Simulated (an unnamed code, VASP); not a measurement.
**BiIr in VASP and in the unnamed code**

File INCAR:

```
PREC     = Accurate       # precision mode
ENCUT    = 500            # plane-wave cutoff, eV
EDIFF    = 1E-6           # SCF threshold, eV
ISMEAR   = 0              # smearing method
SIGMA    = 0.05           # smearing width, eV
LREAL    = F              # projectors in reciprocal space
LASPH    = T              # aspherical terms in the spheres
NELM     = 120            # most SCF steps
ALGO     = Normal         # electronic algorithm
ISIF     = 2              # what is computed and relaxed
LWAVE    = F              # write WAVECAR
LCHARG   = F              # write CHGCAR
GGA      = PE             # functional
NBANDS   = 19             # bands
GGA_COMPAT= F
```

The input KPOINTS:

```
regular mesh
0
Gamma
  10 10 10
```

POSCAR

```
BiIr
1.0
    0.0000000000      3.0674769725      3.0674769725
    3.0674769725      0.0000000000      3.0674769725
    3.0674769725      3.0674769725      0.0000000000
Ir Bi
1 1
Direct
    0.0000000000      0.0000000000      0.0000000000
    0.2826000817      0.2173999183      0.2826000817
```

Input for the unnamed code:

```yaml
crystal:
  lattice:
    - [0.0, 3.0674769725, 3.0674769725]
    - [3.0674769725, 0.0, 3.0674769725]
    - [3.0674769725, 3.0674769725, 0.0]
  atoms:
    - { symbol: Ir, position: [0.0, 0.0, 0.0] }
    - { symbol: Bi, position: [0.2826000817, 0.2173999183, 0.2826000817] }
basis:
  ecutwfc: 420
  ecutrho_ratio: 4
kpoints:
  mp_grid: { grid: [10, 10, 10] }
hamiltonian:
  xc: pbe
scf:
  occupations: { method: gaussian, width: 0.05 }
output:
  forces: true
  stress: true
  eigenvalues: true
  write_density: true
  write_potential: true
  elf: true
  volumetric_format: npy
```

Alike in both runs: task single point; functional PBE; k mesh 10 × 10 × 10; occupations gaussian, width 0.05 eV; no spin polarisation.

```csv
,VASP,unnamed code
version,VASP 6.6.1,unnamed code
potentials or method,"VASP PAW PBE potentials, release 64 (Ir, Bi_d), cutoff 500 eV","scalar-relativistic, plane waves, PAW"
valence electrons in the cell,24,32
```

```csv
,VASP,unnamed code,unnamed code less VASP
gap on the k mesh at the Fermi level (eV),none,none,-
pressure (GPa),1.6,1.6,-0.06
"traceless stress, the component that is largest in VASP (GPa)",-7.95,-7.85,+0.097
rms of the force components (eV/Å),1.136,1.124,-0.0122
```

Atom by atom the forces differ by 0.012 eV/Å (rms over components). A gap of «none» marks a metal or a gap that the smearing closes. VASP's potentials hold 24 valence electrons a cell and the unnamed code's 32, so a difference there can come from the potentials and not from the codes.

Spin-orbit coupling is off throughout.

Time and hardware:

|  | VASP | unnamed code |
| --- | --- | --- |
| wall time | not given | 10 s |
| run on | 1 core | 2 threads |
| processor | Intel Xeon 6975P-C (Granite Rapids) | Arm Neoverse V2 |
| launch command | `mpirun -np 1 vasp_std > vasp.out` | `dft run input.yaml --threads 2 --pin off --max-ram 2662MiB --backend cpu --events-out ev --progress --plain --runs-dir out` |

Each run was timed once on a shared host, so it is rough. A time includes anything else that the run computed. The unnamed code was a development build.
